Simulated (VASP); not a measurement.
Set up this calculation in VASP 6.6.1, as the native input.

```yaml
Task: single point
Functional: PBE
Potentials_or_basis: VASP PAW PBE potentials, release 64 (S, Na_pv)
Cutoff: 500 eV
k_mesh: 6 × 6 × 6
Occupations: fermi-dirac, width 0.05 eV
Spin: no spin polarisation
Dipole_correction: no
Further_INCAR_settings: ALGO = Normal; EDIFF = 1e-06; NBANDS = 17
```

The structure of Na2S lies in POSCAR:

```
Na2S
1.0
    0.0000000000      3.2735000000      3.3389700000
    3.2735000000      0.0000000000      3.3389700000
    3.2735000000      3.2735000000      0.0000000000
S Na
1 2
Direct
    0.0000000000      0.0000000000      0.0000000000
    0.7500000000      0.7500000000      0.7500000000
    0.2500000000      0.2500000000      0.2500000000
```

The input as run:

INCAR

```
SYSTEM = Na2S
PREC     = Accurate       ! precision mode
ENCUT    = 500            ! plane-wave cutoff, eV
EDIFF    = 1E-6           ! SCF threshold, eV
ISMEAR   = -1             ! smearing method
SIGMA    = 0.05           ! smearing width, eV
LREAL    = .FALSE.        ! projectors in reciprocal space
LASPH    = .TRUE.         ! aspherical terms in the spheres
NELM     = 120            ! most SCF steps
ALGO     = Normal         ! electronic algorithm
ISIF     = 2              ! what is computed and relaxed
LWAVE    = .FALSE.        ! write WAVECAR
LCHARG   = .TRUE.         ! write CHGCAR
GGA      = PE             ! functional
LELF     = .TRUE.         ! ELF
LVHAR    = .TRUE.       
NBANDS   = 17             ! bands
GGA_COMPAT= .FALSE.
```

KPOINTS

```
Automatic mesh
0
G
  6 6 6
  0 0 0
```

Potentials or basis: VASP PAW PBE potentials, release 64 (S, Na_pv).

Launch:

```console
$ cat potpaw_PBE.64/S/POTCAR potpaw_PBE.64/Na_pv/POTCAR > POTCAR
$ mpirun -np 1 vasp_std > vasp.out
```

Results of the run:

```yaml
Pressure: -0.3 GPa
Band_gap_on_the_k_mesh: 2.40 eV
```

Wall time 20 s on 1 thread of Intel(R) Xeon(R) 6975P-C (Granite Rapids), on a shared host, peak memory 0.2 GiB.
